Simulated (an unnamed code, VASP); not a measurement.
**WI6: VASP beside the unnamed code**

```
W I
1.0
    -0.01638    5.72598    5.81620
     5.65752   -0.03895    5.84161
     5.64289    5.73194   -0.02193
W I
1 6
Cartesian
  0.0008 0.0007 0.0013
  2.6933 5.7399 5.7142
  8.5901 5.6791 5.9186
  5.6432 2.6710 5.8977
  5.6390 8.7471 5.7399
  5.7443 5.6748 2.6862
  5.5413 5.7444 8.9499
```

Change from the starting cell: cell x1, atoms moved at random (sigma 0.15 Å) and cell strained at random (1.5 %), then relaxed without symmetry.

Alike in both runs: functional PBE; k mesh 4 × 4 × 4; occupations gaussian, width 0.2 eV; no spin polarisation.

The unnamed code relaxed the structure, and its values are those at the end. VASP's run is a single point on that final structure, the one shown.

|  | VASP | unnamed code |
| --- | --- | --- |
| version | VASP 6.6.1 | unnamed code |
| potentials or method | VASP PAW PBE potentials, release 64 (W_sv, I), cutoff 520 eV | scalar-relativistic, plane waves, PAW |
| valence electrons in the cell | 56 | 116 |

```tsv
	VASP	unnamed code	unnamed code less VASP
gap on the k mesh at the Fermi level (eV)	0.15	0.15	-0.002
least direct gap on the mesh (eV)	0.15	0.15	-0.002
pressure (GPa)	0.0	0.0	0.00
rms of the force components (eV/Å)	0.005	0.005	0.0000
```

VASP's potentials hold 56 valence electrons a cell and the unnamed code's 116, so a difference there can come from the potentials and not from the codes.

Neither program's run includes spin-orbit coupling.

Run times:

|  | VASP | unnamed code |
| --- | --- | --- |
| wall time | not given | 161 s |
| run on | 1 core | 4 threads |
| processor | Intel Xeon Platinum 8488C (Sapphire Rapids) | Intel Xeon Platinum 8259CL (Skylake/Cascade Lake) |
| launch command | `mpirun -np 1 vasp_std > vasp.out` | `dft run input.yaml --threads 4 --pin off --max-ram 8192MiB --backend cpu --events-out ev --progress --plain --runs-dir out` |

Each time is that of a single run on a shared host, so it is rough. The unnamed code's time covers its whole relaxation, of 7 steps. The unnamed code was a development build.
